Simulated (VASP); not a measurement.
A run of VASP 6.6.1 is set up as follows.

File INCAR:

```
ALGO = Normal ; DIPOL = 0.5 0.5 0.425
EDIFF = 1E-6 ; ENCUT = 410
GGA = PE ; GGA_COMPAT = False
IDIPOL = 3 ; ISIF = 2
ISMEAR = 0 ; IVDW = 12
LASPH = True ; LCHARG = False
LDIPOL = True ; LREAL = False
LWAVE = False ; NBANDS = 126
NELM = 120 ; NELMDL = -8
PREC = Accurate ; SIGMA = 0.1
```

The input KPOINTS:

```
k-points
0
Gamma
  3 3 1
```

Contents of POSCAR:

```
Ge
1.0
    8.0601468051      0.0000000000      0.0000000000
   -4.0300734025      6.9802918914      0.0000000000
    0.0000000000      0.0000000000     23.8152764426
Ge
16
Direct
    0.6666666667      0.3333333333      0.3359188385
    0.6666666667      0.8333333333      0.3359188385
    0.1666666667      0.3333333333      0.3359188385
    0.1666666667      0.8333333333      0.3359188385
    0.5000000000      0.5000000000      0.3704611748
    0.5000000000      0.0000000000      0.3704611748
    0.0000000000      0.5000000000      0.3704611748
    0.0000000000      0.0000000000      0.3704611748
    0.0022796874      0.5012463796      0.4793900397
    0.0000000000      0.0000000000      0.4796243443
    0.4987536204      0.5010333078      0.4793900397
    0.4989666922     -0.0022796874      0.4793900397
    0.8329724105      0.6661954192      0.5114612660
    0.8332230087      0.1670275895      0.5114612660
    0.3333333333      0.6666666667      0.5146881851
    0.3338045808      0.1667769913      0.5114612660
```

Potentials or basis: VASP PAW PBE potentials, release 64 (Ge_d).

Launch:

```sh
$ cat potpaw_PBE.64/Ge_d/POTCAR > POTCAR
$ mpirun -np 1 vasp_std > vasp.out
```

Q: Estimate the dispersion energy per atom.

A: -0.215 eV.

Q: Estimate the band gap on the k mesh.

A: Zero (bands 112 and 113 overlap by 0.16 eV).

Forces in eV/Å, atoms in the order of the input:
```
Ge   0.000  0.000  0.149
Ge   0.003  0.002  0.111
Ge   0.000 -0.003  0.111
Ge  -0.003  0.001  0.111
Ge  -0.005  0.003 -0.135
Ge   0.000 -0.006 -0.135
Ge   0.005  0.003 -0.135
Ge   0.000  0.000 -0.129
Ge  -0.014 -0.007  0.022
Ge   0.000  0.000 -0.013
Ge   0.013 -0.009  0.022
Ge   0.001  0.015  0.022
Ge   0.003 -0.034  0.015
Ge  -0.031  0.015  0.015
Ge   0.000  0.000 -0.043
Ge   0.028  0.019  0.015
```

Cost: the PBE+D3(BJ) single point behind this (16 atoms in its input) needed 23 min of wall time on one MPI rank of virtual AMD Turin. The host was shared with other jobs.
